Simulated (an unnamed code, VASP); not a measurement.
Two plane-wave programs on HfB

Contents of INCAR:

```
ALGO = Normal ; EDIFF = 1E-7
ENCUT = 520 ; GGA = PE
ISIF = 2 ; ISMEAR = 0
LASPH = True ; LCHARG = False
LREAL = False ; LWAVE = False
NBANDS = 14 ; NELM = 80
PREC = Accurate ; SIGMA = 0.15
```

Contents of KPOINTS:

```
k-points
0
Gamma
  16 16 16
```

POSCAR

```
HfB
1.0
    0.0000000000      2.4168788130      2.4168788130
    2.5860603299      0.0000000000      2.4168788130
    2.5860603299      2.4168788130      0.0000000000
Hf B
1 1
Direct
    0.4985215256      0.5014784744      0.5014784744
    0.0244116501     -0.0244116501     -0.0244116501
```

Input for the unnamed code:

```yaml
crystal:
  lattice:
    - [0.0, 2.416878813, 2.416878813]
    - [2.5860603299, 0.0, 2.416878813]
    - [2.5860603299, 2.416878813, 0.0]
  atoms:
    - { symbol: Hf, position: [0.4985215256, 0.5014784744, 0.5014784744] }
    - { symbol: B, position: [0.0244116501, -0.0244116501, -0.0244116501] }
basis:
  ecutwfc: 520.0
kpoints:
  mp_grid: { grid: [16, 16, 16] }
hamiltonian:
  xc: pbe
scf:
  occupations: { method: gaussian, width: 0.15 }
output:
  forces: true
  stress: true
  eigenvalues: true
```

Change from the starting cell: mode 4 frozen in at -0.118 Å, normal strain along x +0.0700.

Alike in both runs: task single point; functional PBE; k mesh 16 × 16 × 16; occupations gaussian, width 0.15 eV; no spin polarisation.

|  | VASP | unnamed code |
| --- | --- | --- |
| version | VASP 6.6.1 | unnamed code |
| potentials or method | VASP PAW PBE potentials, release 64 (Hf_pv, B) | scalar-relativistic, plane waves, PAW |
| plane-wave cutoff (eV) | 520 | 520 |
| valence electrons in the cell | 13 | 29 |

The unnamed code gave:

| Property | Result |
| --- | --- |
| gap on the k mesh at the Fermi level (eV) | none |
| pressure (GPa) | -8.3 |
| traceless stress, the component that is largest in VASP (GPa) | -9.17 |
| rms of the force components (eV/Å) | 0.283 |

Which values does VASP return?

gap on the k mesh at the Fermi level (eV): none; pressure (GPa): -8.4; traceless stress, the component that is largest in VASP (GPa): -9.25; rms of the force components (eV/Å): 0.279.

Atom by atom the forces differ by 0.003 eV/Å (rms over components). A gap of «none» marks a metal or a gap that the smearing closes. The functional is the same, so the differences come from potentials, cutoffs and numerics. VASP's potentials hold 13 valence electrons a cell and the unnamed code's 29, so a difference there can come from the potentials and not from the codes.

Neither program's run includes spin-orbit coupling.

Time and hardware:

|  | unnamed code | VASP |
| --- | --- | --- |
| wall time | 21 s | not given |
| run on | 1 thread | 1 core |
| processor | Arm Neoverse V1 | Intel Xeon 6975P-C (Granite Rapids) |
| launch command | `dft run input.yaml --threads 1 --pin off --max-ram 2048MiB --backend cpu --events-out ev --progress --plain --runs-dir out` | `mpirun -np 1 vasp_std > vasp.out` |

Each run was timed once on a shared host, so it is rough. A run may also have computed things that aren't shown. The unnamed code was a development build. These times show the scale of the cost.
